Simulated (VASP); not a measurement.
C18Se, 19 atoms in the cell. The cell holds a slab with vacuum, 19 atoms: a = 7.398 Å, b = 7.398 Å, c = 13.000 Å, α = 90.00°, β = 90.00°, γ = 120.00°. 

| Quantity | Value |
| --- | --- |
| Program | VASP 6.6.1 |
| Task | single point |
| Functional | PBE |
| Potentials or basis | VASP PAW PBE potentials, release 64 (C, Se) |
| Cutoff | 520 eV |
| k mesh | 2 × 2 × 1 |
| Occupations | fermi-dirac, width 0.05 eV |
| Spin | no spin polarisation |
| Dipole correction | no |
| Further INCAR settings | LREAL = Auto; ALGO = Normal; EDIFF = 1e-07; NBANDS = 54 |

Potentials or basis: VASP PAW PBE potentials, release 64 (C, Se).

Run with:

```console
$ cat potpaw_PBE.64/C/POTCAR potpaw_PBE.64/Se/POTCAR > POTCAR
$ mpirun -np 1 vasp_std > vasp.out
```

Hardware: 1 thread of Intel(R) Xeon(R) Platinum 8375C CPU @ 2.90GHz (Ice Lake) (shared host).

Estimate the wall time of this run.

Wall time 6.6 min on 1 thread of Intel(R) Xeon(R) Platinum 8375C CPU @ 2.90GHz (Ice Lake), with other jobs on the host, peak memory 0.63 GiB. Counts: scf iterations 25, k points 4.
